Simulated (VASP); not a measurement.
Here is a VASP 6.6.1 calculation.

POSCAR

```
Ag
1.0
    0.0000000000      2.0770818530      2.0770818530
    2.0770818530      0.0000000000      2.0770818530
    2.0770818530      2.0770818530      0.0000000000
Ag
1
Direct
    0.0000000000      0.0000000000      0.0000000000
```

The input INCAR.step1:

```
SYSTEM = Ag
PREC = Accurate
ENCUT = 550
ISMEAR = 0
SIGMA = 0.05
LREAL = .FALSE.
LASPH = .TRUE.
NELM = 120
NBANDS = 12
GGA = PE
ALGO = Normal
EDIFF = 1E-5
LWAVE = .TRUE.
LCHARG = .FALSE.
GGA_COMPAT = .FALSE.
```

Contents of INCAR.step2:

```
SYSTEM = Ag
PREC = Accurate
ENCUT = 550
EDIFF = 1E-6
ISMEAR = 0
SIGMA = 0.05
LREAL = .FALSE.
LASPH = .TRUE.
NELM = 120
ALGO = Normal
ISIF = 2
LWAVE = .FALSE.
LCHARG = .FALSE.
METAGGA = R2SCAN
LMIXTAU = .TRUE.
NBANDS = 12
ISTART = 1
GGA_COMPAT = .FALSE.
```

File KPOINTS:

```
regular mesh
0
G
  18 18 18
  0 0 0
```

Potentials or basis: VASP PAW PBE potentials, release 64 (Ag).

The run is started by

```sh
$ cat potpaw_PBE.64/Ag/POTCAR > POTCAR
$ cp INCAR.step1 INCAR
$ mpirun -np 1 vasp_std > vasp.out
$ cp INCAR.step2 INCAR
$ mpirun -np 1 vasp_std > vasp.out
```

Q: Estimate the pressure.

A: -3.4 GPa.

Q: Estimate the band gap on the k mesh.

A: Zero (an odd number of electrons rules out a gap without spin polarisation).

Caveat: the cell stands under tension; the PAW data sets were made with another functional, which shifts forces and pressure a little.

Time and hardware: the r2SCAN single point behind this took 84 s of wall time on one MPI rank of Intel Xeon 8481C. The host was shared with other jobs.
